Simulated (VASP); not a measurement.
# Hg (P6_3/mmc) in VASP: single point with PBE-based screened hybrid with 100 % exact exchange

Aim: the single point of Hg with PBE-based screened hybrid with 100 % exact exchange.

All numbers are computed with VASP 6.6.1; they aren't measurements. Logs are shortened: lines on timing, memory, paths and dates and some standing lists are left out, and cuts for length are marked.

## (1) The cell of the first run

It takes space group P6_3/mmc (No. 194, hexagonal). The conventional cell has a = 3.221 Å, b = 3.221 Å, c = 11.060 Å, α = 90.00°, β = 90.00°, γ = 120.00°. Within 4.2 Å of Hg (site symmetry -3m) lie 12 Hg at 3.22 to 3.33 Å. Hg (site symmetry -6m2) has 12 Hg at 3.22 to 3.33 Å within 4.2 Å.

## (2) Single point, PBE-based screened hybrid with 100 % exact exchange

File POSCAR:

```
Hg
1.0
    3.2208396983      0.0000000000      0.0000000000
   -1.6104198491      2.7893290002      0.0000000000
    0.0000000000      0.0000000000     11.0601146744
Hg
4
Direct
    0.0000000000      0.0000000000      0.0000000000
    0.3333333333      0.6666666667      0.2500000000
    0.0000000000      0.0000000000      0.5000000000
    0.6666666667      0.3333333333      0.7500000000
```

File INCAR.step1:

```
SYSTEM = Hg
ALGO     = Normal         ! electronic algorithm
EDIFF    = 1E-5           ! SCF threshold, eV
ENCUT    = 520            ! plane-wave cutoff, eV
GGA      = PE             ! functional
ISIF     = 2              ! what is computed and relaxed
ISMEAR   = -1             ! smearing method
KPAR     = 4            
LASPH    = .TRUE.         ! aspherical terms in the spheres
LCHARG   = .FALSE.        ! write CHGCAR
LREAL    = .FALSE.        ! projectors in reciprocal space
LWAVE    = .TRUE.         ! write WAVECAR
NBANDS   = 32             ! bands
NELM     = 100            ! most SCF steps
PREC     = Accurate       ! precision mode
SIGMA    = 0.02           ! smearing width, eV
```

File INCAR.step2:

```
SYSTEM = Hg
AEXX     = 1.0            ! exact-exchange fraction
AGGAC    = 1.0          
ALDAC    = 1.0          
ALGO     = Normal         ! electronic algorithm
EDIFF    = 1E-6           ! SCF threshold, eV
ENCUT    = 520            ! plane-wave cutoff, eV
GGA      = PE             ! functional
HFSCREEN = 0.5            ! screening, 1/A
ISIF     = 2              ! what is computed and relaxed
ISMEAR   = -1             ! smearing method
ISTART   = 1            
KPAR     = 4            
LASPH    = .TRUE.         ! aspherical terms in the spheres
LCHARG   = .FALSE.        ! write CHGCAR
LHFCALC  = .TRUE.         ! exact exchange
LREAL    = .FALSE.        ! projectors in reciprocal space
LWAVE    = .FALSE.        ! write WAVECAR
NBANDS   = 32             ! bands
NELM     = 100            ! most SCF steps
PREC     = Accurate       ! precision mode
PRECFOCK = Normal       
SIGMA    = 0.02           ! smearing width, eV
```

File KPOINTS:

```
k-points
0
G
  6 6 2
  0 0 0
```

Potentials or basis: VASP PAW PBE potentials, release 64 (Hg).

The run is started by

```bash
$ cat potpaw_PBE.64/Hg/POTCAR > POTCAR
$ cp INCAR.step1 INCAR
$ mpirun -np 4 vasp_std > vasp.out
$ cp INCAR.step2 INCAR
$ mpirun -np 4 vasp_std > vasp.out
```

OUTCAR:

```text
SYSTEM = Hg
   AEXX = 1.0
   EDIFF = 1E-6
   ENCUT = 520
   GGA = PE
   HFSCREEN = 0.5
   ISIF = 2
   ISMEAR = -1
   ISTART = 1
   LASPH = .TRUE.
   LHFCALC = .TRUE.
   LREAL = .FALSE.
   NELM = 100
   PREC = Accurate
   PRECFOCK = Normal

 ion  position               nearest neighbor table
   1  0.000  0.000  0.000-   2 3.33   4 3.33   2 3.33   4 3.33   4 3.33   2 3.33
   2  0.333  0.667  0.250-   1 3.33   3 3.33   1 3.33   3 3.33   1 3.33   3 3.33
   3  0.000  0.000  0.500-   2 3.33   4 3.33   2 3.33   4 3.33   4 3.33   2 3.33
   4  0.667  0.333  0.750-   1 3.33   3 3.33   1 3.33   3 3.33   1 3.33   3 3.33

  LATTYP: Found a hexagonal cell.
 ALAT       =     3.2208396983
 C/A-ratio  =     3.4339227377

  Lattice vectors:

 A1 = (   3.2208396983,   0.0000000000,   0.0000000000)
 A2 = (  -1.6104198491,   2.7893290002,   0.0000000000)
 A3 = (   0.0000000000,   0.0000000000,  11.0601146744)

Analysis of symmetry for initial positions (statically):
=====================================================================
 Subroutine PRICEL returns:
 Original cell was already a primitive cell.

 Routine SETGRP: Setting up the symmetry group for a
 hexagonal supercell.

 Subroutine GETGRP returns: Found 24 space group operations
 (whereof 12 operations were pure point group operations)
 out of a pool of 24 trial point group operations.

The static configuration has the point symmetry D_3d.
 The point group associated with its full space group is D_6h.

Analysis of symmetry for dynamics (positions and initial velocities):
=====================================================================
 Subroutine PRICEL returns:
 Original cell was already a primitive cell.

 Routine SETGRP: Setting up the symmetry group for a
 hexagonal supercell.

 Subroutine GETGRP returns: Found 24 space group operations
 (whereof 12 operations were pure point group operations)
 out of a pool of 24 trial point group operations.

The dynamic configuration has the point symmetry D_3d.
 The point group associated with its full space group is D_6h.

 Subroutine INISYM returns: Found 24 space group operations
 (whereof 12 operations are pure point group operations),
 and found     1 'primitive' translations

----------------------------------------------------------------------------------------

                                     Primitive cell

  volume of cell :      99.3639

  direct lattice vectors                    reciprocal lattice vectors
     3.220839698  0.000000000  0.000000000     0.310478041  0.179254581  0.000000000
    -1.610419849  2.789329000  0.000000000     0.000000000  0.358509161  0.000000000
     0.000000000  0.000000000 11.060114674     0.000000000  0.000000000  0.090414976

  length of vectors
     3.220839698  3.220839698 11.060114674     0.358509161  0.358509161  0.090414976

  position of ions in fractional coordinates (direct lattice)
     0.000000000  0.000000000  0.000000000
     0.333333333  0.666666667  0.250000000
     0.000000000  0.000000000  0.500000000
     0.666666667  0.333333333  0.750000000

  ion indices of the primitive-cell ions
   primitive index   ion index
                 1           1
                 2           2
                 3           3
                 4           4

----------------------------------------------------------------------------------------

 KPOINTS: k-points

Automatic generation of k-mesh.
 Grid dimensions read from file:
 generate k-points for:    6    6    2

 Generating k-lattice:

  Cartesian coordinates                     Fractional coordinates (reciprocal lattice)
     0.051746340  0.029875763  0.000000000     0.166666667  0.000000000  0.000000000
     0.000000000  0.059751527  0.000000000     0.000000000  0.166666667  0.000000000
     0.000000000  0.000000000  0.045207488     0.000000000  0.000000000  0.500000000

  Length of vectors
     0.059751527  0.059751527  0.045207488

  Shift w.r.t. Gamma in fractional coordinates (k-lattice)
     0.000000000  0.000000000  0.000000000

 Subroutine IBZKPT returns following result:
 ===========================================

 Found     14 irreducible k-points:

 Following reciprocal coordinates:
            Coordinates               Weight
  0.000000  0.000000  0.000000      1.000000
  0.166667  0.000000  0.000000      6.000000
  0.333333  0.000000  0.000000      6.000000
  0.500000  0.000000  0.000000      3.000000
  0.166667  0.166667  0.000000      6.000000
  0.333333  0.166667  0.000000     12.000000
  0.333333  0.333333  0.000000      2.000000
  0.000000  0.000000  0.500000      1.000000
  0.166667  0.000000  0.500000      6.000000
  0.333333  0.000000  0.500000      6.000000
  0.500000  0.000000  0.500000      3.000000
  0.166667  0.166667  0.500000      6.000000
  0.333333  0.166667  0.500000     12.000000
  0.333333  0.333333  0.500000      2.000000
   k-points           NKPTS =     14   k-points in BZ     NKDIM =     72   number of bands    NBANDS=     32
   number of dos      NEDOS =    301   number of ions     NIONS =      4
   total plane-waves  NPLWV =  48384
   dimension x,y,z NGX =    24 NGY =   24 NGZ =   84
   dimension x,y,z NGXF=    48 NGYF=   48 NGZF=  168
   ions per type =               4
   NGX,Y,Z   is equivalent  to a cutoff of  12.39, 12.39, 12.63 a.u.
   NGXF,Y,Z  is equivalent  to a cutoff of  24.78, 24.78, 25.25 a.u.
 SYSTEM =  Hg
   PREC   = accura    normal or accurate (medium, high low for compatibility)
   ISTART =      1    job   : 0-new  1-cont  2-samecut
   ICHARG =      0    charge: 1-file 2-atom 10-const
   ISPIN  =      1    spin polarized calculation?
   LNONCOLLINEAR =      F non collinear calculations
   LSORBIT =      F    spin-orbit coupling
   LASPH  =      T    aspherical Exc in radial PAW
   ENCUT  =  520.0 eV  38.22 Ry    6.18 a.u.   5.99  5.99 20.56*2*pi/ulx,y,z
   NELM   =    100;   NELMIN=  2; NELMDL=  0     # of ELM steps
   EDIFF  = 0.1E-05   stopping-criterion for ELM
   LREAL  =      F    real-space projection
   EDIFFG = 0.1E-04   stopping-criterion for IOM
   NSW    =      0    number of steps for IOM
   IBRION =     -1    ionic relax: 0-MD 1-quasi-New 2-CG
   NFREE  =      0    steps in history (QN), initial steepest desc. (CG)
   ISIF   =      2    stress and relaxation
   ISYM   =      3    0-nonsym 1-usesym 2-fastsym
   POTIM  = 0.5000    time-step for ionic-motion
   TEBEG  =    0.0;   TEEND  =   0.0 temperature during run
   PSTRESS=    0.0 pullay stress
   NELECT =      48.0000    total number of electrons
   NUPDOWN=      -1.0000    fix difference up-down
   EMIN   =  10.00;   EMAX   =-10.00  energy-range for DOS
   EFERMI =   0.00;   METHOD = LEGACY
   ISMEAR =    -1;   SIGMA  =   0.02  broadening in eV -4-tet -1-fermi 0-gaus
   EFERMI_NEDOS =   21; number of points for ismear=-14 and -15
   IALGO  =     38    algorithm
   IMIX   =      1    mixing-type and parameters
     AMIX     =   0.40;   BMIX     =  1.00
     AMIX_MAG =   1.60;   BMIX_MAG =  1.00
  volume/ion in A,a.u.               =      24.84       167.64
  Fermi-wavevector in a.u.,A,eV,Ry     =   1.284534  2.427418 22.450003  1.650029
  Thomas-Fermi vector in A             =   2.416722
   LORBIT       =      0    0 simple, 1 ext, 2 COOP (PROOUT), +10 PAW based schemes
   GGA     = PE    functional components
   LHFCALC =     T    Hartree Fock is set to
   PRECFOCK=normal    Normal, Fast or Accurate (Low or Medium for compatibility)
   ENCUT4O =  -1.0   cutoff for four orbital integrals eV
   NKREDX  =     1    reduce k-point grid by
   NKREDY  =     1    reduce k-point grid by
   NKREDZ  =     1    reduce k-point grid by
   AEXX    =    1.0000 exact exchange contribution
   HFSCREEN=    0.5000 screening length (either q_TF or 0.3 A-1)
   HFSCREENC=   0.5000 screening length for correlation (either q_TF or 0.3 A-1)
   ENCUTFOCK=  -1.0 apply spherical cutoff to Coloumb kernel
   IVDW    =     0    specifies the selected vdW correction
   LEPSILON=     F    determine dielectric tensor
   LRPA    =     F    only Hartree local field effects (RPA)
 non-spin polarized calculation
  energy-cutoff  :      520.00
  volume of cell :       99.36
 maximum number of plane-waves:      2706
 NGX is ok and might be reduce to    24

 number of electron      47.9999995 magnetization

 Free energy of the ion-electron system (eV)
  ---------------------------------------------------
  ext. energy  EPLUGINS =         0.00000000
  ---------------------------------------------------
  free energy    TOTEN  =        -3.01196210 eV

  energy without entropy =       -3.01042967  energy(sigma->0) =       -3.01119588

 E-fermi :   2.3938     XC(G=0):  -4.9040

 val. band max:        1.6681845968   @ k =   0.5000   0.0000   0.0000
 cond. band min:       2.4071168130   @ k =   0.3333   0.3333   0.0000
 fundamental gap:      0.7389322162
 Fermi energy:         2.3938383637

 k-point     1 :       0.0000    0.0000    0.0000
  band No.  band energies     occupation
      1      -9.5000      2.00000
      2      -9.2586      2.00000
      3      -9.2278      2.00000
      4      -8.9914      2.00000
      5      -8.8196      2.00000
      6      -8.8196      2.00000
[... 24 lines left out ...]
     31      17.0499      0.00000
     32      17.2670      0.00000

 k-point     2 :       0.1667    0.0000    0.0000
  band No.  band energies     occupation
      1      -9.3011      2.00000
      2      -9.1085      2.00000
      3      -9.1052      2.00000
      4      -8.9084      2.00000
      5      -8.8805      2.00000
      6      -8.8743      2.00000
[... 24 lines left out ...]
     31      14.4315      0.00000
     32      16.2453      0.00000

 k-point     3 :       0.3333    0.0000    0.0000
  band No.  band energies     occupation
      1      -9.5152      2.00000
      2      -9.3297      2.00000
      3      -9.3156      2.00000
      4      -9.2448      2.00000
      5      -9.2385      2.00000
      6      -8.9746      2.00000
[... 24 lines left out ...]
     31      11.1977      0.00000
     32      11.7757      0.00000

 k-point     4 :       0.5000    0.0000    0.0000
  band No.  band energies     occupation
      1      -9.6698      2.00000
      2      -9.5035      2.00000
      3      -9.4795      2.00000
      4      -9.4188      2.00000
      5      -9.4125      2.00000
      6      -9.1209      2.00000
[... 24 lines left out ...]
     31      10.7356      0.00000
     32      12.6580      0.00000

 k-point     5 :       0.1667    0.1667    0.0000
  band No.  band energies     occupation
      1      -9.1789      2.00000
      2      -9.1026      2.00000
      3      -9.0678      2.00000
      4      -9.0290      2.00000
      5      -9.0136      2.00000
      6      -8.8327      2.00000
[... 234 lines left out ...]
     31      11.3121      0.00000
     32      11.3121      0.00000

 k-point    12 :       0.1667    0.1667    0.5000
  band No.  band energies     occupation
      1      -9.1121      2.00000
      2      -9.1121      2.00000
      3      -9.1055      2.00000
      4      -9.1055      2.00000
      5      -8.8651      2.00000
      6      -8.8651      2.00000
[... 24 lines left out ...]
     31      12.2428      0.00000
     32      12.2428      0.00000

 k-point    13 :       0.3333    0.1667    0.5000
  band No.  band energies     occupation
      1      -9.3056      2.00000
      2      -9.3056      2.00000
      3      -9.1870      2.00000
      4      -9.1870      2.00000
      5      -9.1006      2.00000
      6      -9.1006      2.00000
[... 24 lines left out ...]
     31       9.2242      0.00000
     32       9.2242      0.00000

 k-point    14 :       0.3333    0.3333    0.5000
  band No.  band energies     occupation
      1      -9.2253      2.00000
      2      -9.2253      2.00000
      3      -9.0099      2.00000
      4      -9.0099      2.00000
      5      -8.7578      2.00000
      6      -8.7578      2.00000
[... 24 lines left out ...]
     31       6.4001      0.00000
     32       6.4001      0.00000

------------------------ aborting loop because EDIFF is reached ----------------------------------------

  FORCE on cell =-STRESS in cart. coord.  units (eV):
  Direction    XX          YY          ZZ          XY          YZ          ZX
  --------------------------------------------------------------------------------------
  -------------------------------------------------------------------------------------
  Total       -1.1901239     -1.1901239      1.4725972     -0.0000000      0.0000000     -0.0000000
  in kB      -19.1899695    -19.1899695     23.7446666     -0.0000000      0.0000000     -0.0000000
  external PRESSURE =      -4.8784241 kB  Pullay stress =       0.0000000 kB

 VOLUME and BASIS-vectors are now :
 -----------------------------------------------------------------------------
  energy-cutoff  :      520.00
  volume of cell :       99.36
      direct lattice vectors                 reciprocal lattice vectors
     3.220839698  0.000000000  0.000000000     0.310478041  0.179254581  0.000000000
    -1.610419849  2.789329000  0.000000000     0.000000000  0.358509161  0.000000000
     0.000000000  0.000000000 11.060114674     0.000000000  0.000000000  0.090414976

 POSITION                                       TOTAL-FORCE (eV/Angst)
 -----------------------------------------------------------------------------------
      0.00000      0.00000      0.00000        -0.000000      0.000000     -0.000000
     -0.00000      1.85955      2.76503         0.000000     -0.000000      0.000000
      0.00000      0.00000      5.53006         0.000000      0.000000     -0.000000
      1.61042      0.92978      8.29509        -0.000000      0.000000      0.000000
 -----------------------------------------------------------------------------------
    total drift:                               -0.000000     -0.000000      0.000001

  FREE ENERGIE OF THE ION-ELECTRON SYSTEM (eV)
  ---------------------------------------------------
  free  energy   TOTEN  =        -3.0119621001 eV

  energy  without entropy=       -3.0104296657  energy(sigma->0) =       -3.01119588
```

Wall time 1.8 h (4 MPI ranks of AMD EPYC 7R43 (Zen 3), shared host); peak memory 0.32 GiB.

What came out:

```
Free energy            : -3.0120 eV
Pressure               : -0.5 GPa
Band gap on the k mesh : zero (bands 24 and 25 overlap by 2.30 eV)
```

Caveat: the k points lie up to 0.38 Å⁻¹ apart, too coarse for converged energies and pressures of a metal; the PAW data sets were made with another functional, which shifts forces and pressure a little; spin-orbit coupling is left out, which moves the levels of the heavy elements.

The gap in the log of VASP goes by the Fermi energy; the results here count the filled bands.